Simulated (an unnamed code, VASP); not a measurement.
# InGa3P4 in VASP and in the unnamed code

INCAR

```
SYSTEM = InGa3P4
PREC = Accurate
ENCUT = 520
EDIFF = 1E-6
ISMEAR = 0
SIGMA = 0.02
LREAL = .False.
LASPH = .True.
NELM = 100
ALGO = Normal
ISIF = 2
LWAVE = .False.
LCHARG = .True.
GGA = PS
LELF = .True.
LVHAR = .True.
NBANDS = 46
```

File KPOINTS:

```
regular mesh
0
Gamma
  8 8 4
  0 0 0
```

POSCAR

```
InGa3P4
1.0
    0.0000000000      2.7697495108     -2.7697495108
   -2.7791371478     -5.5443588172     -2.7746093064
   -5.5614095181      2.7740323141      2.7740323141
In Ga P
1 3 4
Direct
    0.7491243660      0.4982487320      0.2489902982
   -0.0024099652     -0.0048199304     -0.0056522595
    0.2502398033      0.5004796066      0.7499367441
    0.5025850933      0.0051701866      0.5055973497
    0.3194549705      0.6389099411      0.4561317982
    0.5517223244      0.1034446487      0.1838054294
    0.8137633358      0.6275266716      0.9223564804
    0.0655200720      0.1310401439      0.6888341594
```

Input for the unnamed code:

```yaml
crystal:
  lattice:
    - [0.0, 2.7697495108, -2.7697495108]
    - [-2.7791371478, -5.5443588172, -2.7746093064]
    - [-5.5614095181, 2.7740323141, 2.7740323141]
  atoms:
    - { symbol: In, position: [0.749124366, 0.498248732, 0.2489902982] }
    - { symbol: Ga, position: [-0.0024099652, -0.0048199304, -0.0056522595] }
    - { symbol: Ga, position: [0.2502398033, 0.5004796066, 0.7499367441] }
    - { symbol: Ga, position: [0.5025850933, 0.0051701866, 0.5055973497] }
    - { symbol: P, position: [0.3194549705, 0.6389099411, 0.4561317982] }
    - { symbol: P, position: [0.5517223244, 0.1034446487, 0.1838054294] }
    - { symbol: P, position: [0.8137633358, 0.6275266716, 0.9223564804] }
    - { symbol: P, position: [0.065520072, 0.1310401439, 0.6888341594] }
basis:
  ecutwfc: 600.0
kpoints:
  mp_grid: { grid: [8, 8, 4] }
hamiltonian:
  xc: pbesol
  pseudopotentials: { kind: paw, paw: { folder: soft_1 } }
scf:
  occupations: { method: gaussian, width: 0.02 }
output:
  forces: true
  stress: true
  eigenvalues: true
```

Alike in both runs: task single point; functional PBEsol; k mesh 8 × 8 × 4; occupations gaussian, width 0.02 eV; no spin polarisation.

```csv
,VASP,unnamed code
version,VASP 6.6.1,unnamed code
potentials or method,"VASP PAW PBE potentials, release 64 (In_d, Ga_d, P)","scalar-relativistic, plane waves, PAW"
plane-wave cutoff (eV),520,600
valence electrons in the cell,72,72
```

|  | VASP | unnamed code | unnamed code less VASP |
| --- | --- | --- | --- |
| gap on the k mesh at the Fermi level (eV) | 1.13 | 1.12 | -0.002 |
| least direct gap on the mesh (eV) | 1.13 | 1.12 | -0.002 |
| pressure (GPa) | -0.1 | 0.0 | +0.08 |

VASP's potentials were made for PBE, not for PBEsol, and the unnamed code warns of the same on its side.

Time and hardware:

|  | VASP | unnamed code |
| --- | --- | --- |
| wall time | not given | 9 s |
| run on | 1 core | 4 threads |
| processor | Intel Xeon Platinum 8488C (Sapphire Rapids) | AMD EPYC 9R45 (Zen 5) |
| launch command | `mpirun -np 1 vasp_std > vasp.out` | `dft run input.yaml --threads 4 --pin off --max-ram 12288MiB --backend cpu --events-out ev --progress --plain --runs-dir out` |

Each time is that of a single run on a host shared with other jobs, which can slow it. A time includes anything else that the run computed. The unnamed code was a development build. These times show the scale of the cost.
